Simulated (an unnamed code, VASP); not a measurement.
**Sc3Al2 in VASP and in the unnamed code**

INCAR

```
PREC = Accurate
ENCUT = 600
EDIFF = 1E-6
ISMEAR = 0
SIGMA = 0.1
LREAL = False
LASPH = True
NELM = 100
ALGO = Fast
ISIF = 3
LWAVE = False
LCHARG = False
GGA = PE
IBRION = 2
NSW = 90
EDIFFG = -0.04
```

Contents of KPOINTS:

```
Automatic mesh
0
Gamma
  4 4 4
```

File POSCAR:

```
Sc3Al2
1.0
    3.8294357500      0.0000000000      0.0000000000
    0.0000000000      3.8294357500      0.0000000000
    0.0000000000      0.0000000000      3.8294357500
Sc Al
3 2
Direct
    0.5000000000      0.0000000000      0.0000000000
    0.0000000000      0.5000000000      0.0000000000
    0.0000000000      0.0000000000      0.5000000000
    0.0000000000      0.0000000000      0.0000000000
    0.5000000000      0.5000000000      0.5000000000
```

Input for the unnamed code:

```yaml
crystal:
  lattice:
    - [3.82943575, 0.0, 0.0]
    - [0.0, 3.82943575, 0.0]
    - [0.0, 0.0, 3.82943575]
  atoms:
    - { symbol: Sc, position: [0.5, 0.0, 0.0] }
    - { symbol: Sc, position: [0.0, 0.5, 0.0] }
    - { symbol: Sc, position: [0.0, 0.0, 0.5] }
    - { symbol: Al, position: [0.0, 0.0, 0.0] }
    - { symbol: Al, position: [0.5, 0.5, 0.5] }
basis:
  ecutwfc: 420
kpoints:
  mp_grid: { grid: [4, 4, 4] }
hamiltonian:
  xc: pbe
scf:
  occupations: { method: gaussian, width: 0.1 }
  lower_state_search: "off"
output:
  forces: true
  stress: true
  eigenvalues: true
relax:
  adjacent_minimum: "off"
  f_tol: 0.04
  max_steps: 70
  cell: { stress_tol: 0.4 }
```

Alike in both runs: task relaxation of cell and atoms; functional PBE; k mesh 4 × 4 × 4; occupations gaussian, width 0.1 eV; no spin polarisation.

```csv
,VASP,unnamed code
version,VASP 6.6.1,unnamed code
potentials or method,"VASP PAW PBE potentials, release 64 (Sc_sv, Al), cutoff 600 eV","scalar-relativistic, plane waves, PAW"
valence electrons in the cell,39,39
```

|  | VASP | unnamed code | unnamed code less VASP |
| --- | --- | --- | --- |
| gap on the k mesh at the Fermi level, each at its own relaxed structure (eV) | none | none | - |
| relaxed volume (Å³/atom) | 26.19 | 26.46 | +0.268 |
| relaxed length of the cell vector where the two differ most in proportion (Å) | 5.078 | 5.095 | +0.0173 |

A gap of «none» marks a metal or a gap that the smearing closes.

The k mesh is coarse, so the values compare programs but aren't converged. Noted on VASP's run: the volume moved by over 15 %.

How long it took:

- unnamed code: 18 s of wall time on 1 thread of an Arm Neoverse V1, started by `dft run input.yaml --threads 1 --pin off --max-ram 2048MiB --backend cpu --events-out ev --progress --plain --runs-dir out`.

Each run was timed once on a host shared with other jobs, which can slow it. The unnamed code's time covers its whole relaxation, of 11 steps. The unnamed code was a development build.
